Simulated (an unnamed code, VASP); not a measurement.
TiSi2 in VASP and in the unnamed code

INCAR

```
SYSTEM = TiSi2
PREC = Accurate
ENCUT = 520
EDIFF = 1E-7
ISMEAR = 0
SIGMA = 0.15
LREAL = .False.
LASPH = .True.
NELM = 60
ALGO = Normal
ISIF = 2
LWAVE = .False.
LCHARG = .False.
GGA = PS
NBANDS = 17
```

Contents of KPOINTS:

```
regular mesh
0
Gamma
  18 18 18
  0 0 0
```

POSCAR

```
TiSi2
1.0
   -1.4472231254      1.6712996813      4.1107086394
    1.4472231254     -1.6712996813      4.1107086394
    1.4472231254      1.6712996813     -4.1107086394
Ti Si
1 2
Direct
    0.0000000000      0.0000000000      0.0000000000
    0.3213883304      0.3213883304      0.0000000000
    0.6786116696      0.6786116696      0.0000000000
```

Input for the unnamed code:

```yaml
crystal:
  lattice:
    - [-1.4472231254, 1.6712996813, 4.1107086394]
    - [1.4472231254, -1.6712996813, 4.1107086394]
    - [1.4472231254, 1.6712996813, -4.1107086394]
  atoms:
    - { symbol: Ti, position: [0.0, 0.0, 0.0] }
    - { symbol: Si, position: [0.3213883304, 0.3213883304, 0.0] }
    - { symbol: Si, position: [0.6786116696, 0.6786116696, 0.0] }
basis:
  ecutwfc: 520.0
kpoints:
  mp_grid: { grid: [18, 18, 18] }
hamiltonian:
  xc: pbesol
  pseudopotentials: { kind: paw, paw: { folder: soft_1 } }
scf:
  occupations: { method: gaussian, width: 0.15 }
output:
  forces: true
  stress: true
  eigenvalues: true
```

Alike in both runs: task single point; functional PBEsol; k mesh 18 × 18 × 18; occupations gaussian, width 0.15 eV; no spin polarisation.

|  | VASP | unnamed code |
| --- | --- | --- |
| version | VASP 6.6.1 | unnamed code |
| potentials or method | VASP PAW PBE potentials, release 64 (Ti_sv, Si) | scalar-relativistic, plane waves, PAW |
| plane-wave cutoff (eV) | 520 | 520 |
| valence electrons in the cell | 20 | 20 |

|  | VASP | unnamed code | unnamed code less VASP |
| --- | --- | --- | --- |
| gap on the k mesh at the Fermi level (eV) | none | none | - |
| pressure (GPa) | 7.2 | 7.0 | -0.16 |
| traceless stress, the component that is largest in VASP (GPa) | 1.81 | 1.79 | -0.020 |
| rms of the force components (eV/Å) | 0.385 | 0.383 | -0.0017 |

VASP's potentials were made for PBE, not for PBEsol, and the unnamed code warns of the same on its side. Atom by atom the forces differ by 0.002 eV/Å (rms over components). A gap of «none» marks a metal or a gap that the smearing closes.

Time and hardware:

|  | VASP | unnamed code |
| --- | --- | --- |
| wall time | not given | 33 s |
| run on | 1 core | 2 threads |
| processor | Intel Xeon 6975P-C (Granite Rapids) | Arm Neoverse N1 |
| launch command | `mpirun -np 1 vasp_std > vasp.out` | `dft run input.yaml --threads 2 --pin off --max-ram 4096MiB --backend cpu --events-out ev --progress --plain --runs-dir out` |

Each run was timed once on a shared host, so it is rough. A run may also have computed things that aren't shown. The unnamed code was a development build.
